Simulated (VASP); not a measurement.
# HRh12 in VASP: single point with PBE

Aim: the single point of HRh12 with PBE.

Everything below comes from runs of VASP 6.6.1. Logs are shortened: lines on timing, memory, paths and dates and some standing lists are left out, and cuts for length are marked.

**1. The cell of the first run**

The cell holds a slab with vacuum, 13 atoms: a = 5.417 Å, b = 5.417 Å, c = 19.797 Å, α = 90.00°, β = 90.00°, γ = 120.00°.

**2. Single point, PBE**

File INCAR:

```
SYSTEM = HRh12
ALGO = Normal ; DIPOL = 0.5 0.5 0.323
EDIFF = 1E-7 ; ENCUT = 520
GGA = PE ; IDIPOL = 3
ISIF = 2 ; ISMEAR = 0
LASPH = .True. ; LCHARG = .True.
LDIPOL = .True. ; LELF = .True.
LREAL = .False. ; LVACPOTAV = .True.
LVHAR = .True. ; LWAVE = .False.
NBANDS = 102 ; NELM = 100
PREC = Accurate ; SIGMA = 0.1
```

File KPOINTS:

```
k-points
0
Gamma
  6 6 1
  0 0 0
```

File POSCAR:

```
HRh12
1.0
    5.4165863251      0.0000000000      0.0000000000
   -2.7082931626      4.6909013593      0.0000000000
    0.0000000000      0.0000000000     19.7966119230
Rh H
12 1
Direct
    0.3333333333      0.1666666667      0.2020547766
    0.3333333333      0.6666666667      0.2020547766
    0.8333333333      0.1666666667      0.2020547766
    0.8333333333      0.6666666667      0.2020547766
    0.1666666667      0.3333333333      0.3106031937
    0.1666666667      0.8333333333      0.3106031937
    0.6666666667      0.3333333333      0.3106031937
    0.6666666667      0.8333333333      0.3106031937
    0.0000000000      0.0000000000      0.4190925172
    0.0000000000      0.5000000000      0.4190925172
    0.5000000000      0.0000000000      0.4190925172
    0.5000000000      0.5000000000      0.4190925172
    0.3333333333      0.1666666667      0.4696757074
```

Potentials or basis: VASP PAW PBE potentials, release 64 (Rh_pv, H).

Launch:

```
> cat potpaw_PBE.64/Rh_pv/POTCAR potpaw_PBE.64/H/POTCAR > POTCAR
> mpirun -np 1 vasp_std > vasp.out
```

OUTCAR:

```text
SYSTEM = HRh12
   EDIFF = 1E-7
   ENCUT = 520
   GGA = PE
   ISIF = 2
   ISMEAR = 0
   LASPH = .True.
   LREAL = .False.
   NELM = 100
   PREC = Accurate

 ion  position               nearest neighbor table
   1  0.333  0.167  0.202-   5 2.66   7 2.66   6 2.66   4 2.71   4 2.71   3 2.71   3 2.71   2 2.71
                             2 2.71
   2  0.333  0.667  0.202-   6 2.66   8 2.66   5 2.66   3 2.71   3 2.71   4 2.71   4 2.71   1 2.71
                             1 2.71
   3  0.833  0.167  0.202-   7 2.66   5 2.66   8 2.66   2 2.71   2 2.71   1 2.71   1 2.71   4 2.71
                             4 2.71
   4  0.833  0.667  0.202-   8 2.66   6 2.66   7 2.66   1 2.71   1 2.71   2 2.71   2 2.71   3 2.71
                             3 2.71
   5  0.167  0.333  0.311-  12 2.66   9 2.66  10 2.66   1 2.66   3 2.66   2 2.66   8 2.71   8 2.71
                             7 2.71   7 2.71   6 2.71   6 2.71
   6  0.167  0.833  0.311-  11 2.66  10 2.66   9 2.66   2 2.66   4 2.66   1 2.66   7 2.71   7 2.71
                             8 2.71   8 2.71   5 2.71   5 2.71
   7  0.667  0.333  0.311-  10 2.66  11 2.66  12 2.66   3 2.66   1 2.66   4 2.66   6 2.71   6 2.71
                             5 2.71   5 2.71   8 2.71   8 2.71
   8  0.667  0.833  0.311-   9 2.66  12 2.66  11 2.66   4 2.66   2 2.66   3 2.66   5 2.71   5 2.71
                             6 2.71   6 2.71   7 2.71   7 2.71
   9  0.000  0.000  0.419-  13 1.86   8 2.66   5 2.66   6 2.66  12 2.71  12 2.71  11 2.71  11 2.71
                            10 2.71  10 2.71
  10  0.000  0.500  0.419-   7 2.66   6 2.66   5 2.66  11 2.71  11 2.71  12 2.71  12 2.71   9 2.71
                             9 2.71
  11  0.500  0.000  0.419-  13 1.86   6 2.66   7 2.66   8 2.66  10 2.71  10 2.71   9 2.71   9 2.71
                            12 2.71  12 2.71
  12  0.500  0.500  0.419-  13 1.86   5 2.66   8 2.66   7 2.66   9 2.71   9 2.71  10 2.71  10 2.71
                            11 2.71  11 2.71
  13  0.333  0.167  0.470-   9 1.86  12 1.86  11 1.86

  LATTYP: Found a hexagonal cell.
 ALAT       =     5.4165863251
 C/A-ratio  =     3.6548133335

  Lattice vectors:

 A1 = (   5.4165863251,   0.0000000000,   0.0000000000)
 A2 = (  -2.7082931626,   4.6909013593,   0.0000000000)
 A3 = (   0.0000000000,   0.0000000000,  19.7966119230)

Analysis of symmetry for initial positions (statically):
=====================================================================
 Subroutine PRICEL returns:
 Original cell was already a primitive cell.

 Routine SETGRP: Setting up the symmetry group for a
 hexagonal supercell.

 Subroutine GETGRP returns: Found  6 space group operations
 (whereof  2 operations were pure point group operations)
 out of a pool of 24 trial point group operations.

The static configuration has the point symmetry C_1h.
[... 142 lines left out ...]
  Thomas-Fermi vector in A             =   2.300959
   LORBIT       =      0    0 simple, 1 ext, 2 COOP (PROOUT), +10 PAW based schemes
   GGA     = PE    functional components
   LHFCALC =     F    Hartree Fock is set to
   AEXX    =    0.0000 exact exchange contribution
   IVDW    =     0    specifies the selected vdW correction
   LEPSILON=     F    determine dielectric tensor
   LRPA    =     F    only Hartree local field effects (RPA)
 non-spin polarized calculation
 Gauss-broadening in eV      SIGMA  =   0.10
  energy-cutoff  :      520.00
  volume of cell :      503.01
 maximum number of plane-waves:     13567
   NGX = 21   NGY = 21   NGZ = 73

 dipolmoment           0.000000      0.000000     -0.151118 electrons x Angstroem

 number of electron     181.0000009 magnetization

 dipolmoment           0.000000      0.000000      0.009826 electrons x Angstroem

 Free energy of the ion-electron system (eV)
  ---------------------------------------------------
  ext. energy  EPLUGINS =         0.00000000
  ---------------------------------------------------
  free energy    TOTEN  =       -84.61279721 eV

  energy without entropy =      -84.52301287  energy(sigma->0) =      -84.56790504

 E-fermi :   0.5428     XC(G=0):  -5.5944

 val. band max:        0.5051080204   @ k =   0.3333   0.3333   0.0000
 cond. band min:       0.5780874173   @ k =   0.3333   0.0000   0.0000
 fundamental gap:      0.0729793969
 Fermi energy:         0.5428451763

 k-point     1 :       0.0000    0.0000    0.0000
  band No.  band energies     occupation
      1     -46.5576      2.00000
      2     -46.5576      2.00000
      3     -46.5518      2.00000
      4     -46.4702      2.00000
      5     -46.3868      2.00000
      6     -46.3868      2.00000
[... 724 lines left out ...]
    101       1.1815      0.00000
    102       1.2277      0.00000

------------------------ aborting loop because EDIFF is reached ----------------------------------------

  FORCE on cell =-STRESS in cart. coord.  units (eV):
  Direction    XX          YY          ZZ          XY          YZ          ZX
  --------------------------------------------------------------------------------------
  -------------------------------------------------------------------------------------
  Total       -5.4212470     -5.4212470      1.1434966      0.0000000      0.0000000     -0.0000000
  in kB      -17.2677972    -17.2677972      3.6422741      0.0000000      0.0000000     -0.0000000
  external PRESSURE =     -10.2977734 kB  Pullay stress =       0.0000000 kB

 VOLUME and BASIS-vectors are now :
 -----------------------------------------------------------------------------
  energy-cutoff  :      520.00
  volume of cell :      503.01
      direct lattice vectors                 reciprocal lattice vectors
     5.416586325  0.000000000  0.000000000     0.184618123  0.106589323  0.000000000
    -2.708293163  4.690901359  0.000000000     0.000000000  0.213178646  0.000000000
     0.000000000  0.000000000 19.796611923     0.000000000  0.000000000  0.050513694

 POSITION                                       TOTAL-FORCE (eV/Angst)
 -----------------------------------------------------------------------------------
      1.35415      0.78182      4.00000         0.000000      0.000000     -0.047375
     -0.00000      3.12727      4.00000        -0.056807     -0.032798     -0.042230
      4.06244      0.78182      4.00000        -0.000000      0.065595     -0.042230
      2.70829      3.12727      4.00000         0.056807     -0.032798     -0.042230
      0.00000      1.56363      6.14889        -0.029780      0.017194     -0.097751
     -1.35415      3.90908      6.14889         0.000000     -0.034387     -0.097751
      2.70829      1.56363      6.14889         0.029780      0.017194     -0.097751
      1.35415      3.90908      6.14889         0.000000     -0.000000      0.057129
      0.00000      0.00000      8.29661        -0.301980     -0.174348      0.147946
     -1.35415      2.34545      8.29661         0.000000     -0.000000     -0.031126
      2.70829      0.00000      8.29661         0.301980     -0.174348      0.147946
      1.35415      2.34545      8.29661        -0.000000      0.348697      0.147946
      1.35415      0.78182      9.29799         0.000000     -0.000000     -0.002522
 -----------------------------------------------------------------------------------
    total drift:                               -0.000004      0.000002     -0.000116

  FREE ENERGIE OF THE ION-ELECTRON SYSTEM (eV)
  ---------------------------------------------------
  free  energy   TOTEN  =       -84.6127972127 eV

  energy  without entropy=      -84.5230128659  energy(sigma->0) =      -84.56790504

 vacuum level on the upper side and lower side of the slab         5.672         5.602
```

OSZICAR:

```text
N       E                     dE             d eps       ncg     rms          rms(c)
DAV:   1     0.185042739620E+04    0.18504E+04   -0.11547E+05  1884   0.168E+03
DAV:   2    -0.229318539638E+02   -0.18734E+04   -0.18327E+04  1532   0.488E+02
DAV:   3    -0.875982054918E+02   -0.64666E+02   -0.60485E+02  1864   0.867E+01
[... 25 lines left out ...]
DAV:  29    -0.846127955341E+02   -0.20119E-05   -0.16579E-07   970   0.160E-03    0.810E-04
DAV:  30    -0.846127966532E+02   -0.11191E-05   -0.63301E-08   914   0.455E-04    0.663E-04
DAV:  31    -0.846127969157E+02   -0.26242E-06   -0.11201E-08   846   0.271E-04    0.417E-04
DAV:  32    -0.846127971239E+02   -0.20829E-06   -0.16383E-08   818   0.188E-04    0.298E-04
DAV:  33    -0.846127972127E+02   -0.88770E-07   -0.78952E-09   804   0.208E-04
   1 F= -.84612797E+02 E0= -.84567905E+02  d E =-.897843E-01
```

stdout:

```text
POSCAR found type information on POSCAR RhH
 POSCAR found :  2 types and      13 ions
 scaLAPACK will be used
 LDA part: xc-table for (Slater+PW92), standard interpolation
 POSCAR, INCAR and KPOINTS ok, starting setup
 FFT: planning ... GRIDC
 FFT: planning ... GRID_SOFT
 FFT: planning ... GRID
 WAVECAR not read
 entering main loop
 -----------------------------------------------------------------------------
|                                                                             |
|           W    W    AA    RRRRR   N    N  II  N    N   GGGG   !!!           |
|           W    W   A  A   R    R  NN   N  II  NN   N  G    G  !!!           |
|           W    W  A    A  R    R  N N  N  II  N N  N  G       !!!           |
|           W WW W  AAAAAA  RRRRR   N  N N  II  N  N N  G  GGG   !            |
|           WW  WW  A    A  R   R   N   NN  II  N   NN  G    G                |
|           W    W  A    A  R    R  N    N  II  N    N   GGGG   !!!           |
|                                                                             |
|     Did not find any points to average over, which means that no vacuum     |
|     field-free region was found. Please increase the size of  your cell     |
|     in the dimension of the dipole correction to obtain accurate            |
|     workfunction values.                                                    |
|                                                                             |
 -----------------------------------------------------------------------------
```

Wall time 32 min (1 thread of AMD EPYC 7R13, shared host); peak memory 0.63 GiB.

What came out:

| Property | Result |
| --- | --- |
| Free energy | -84.6128 eV |
| Largest force | 0.379 eV/Å |

Forces in eV/Å, atoms in the order of the input:
```
Rh   0.000  0.000 -0.047
Rh  -0.057 -0.033 -0.042
Rh   0.000  0.066 -0.042
Rh   0.057 -0.033 -0.042
Rh  -0.030  0.017 -0.098
Rh   0.000 -0.034 -0.098
Rh   0.030  0.017 -0.098
Rh   0.000  0.000  0.057
Rh  -0.302 -0.174  0.148
Rh   0.000  0.000 -0.031
Rh   0.302 -0.174  0.148
Rh   0.000  0.349  0.148
H    0.000  0.000 -0.003
```
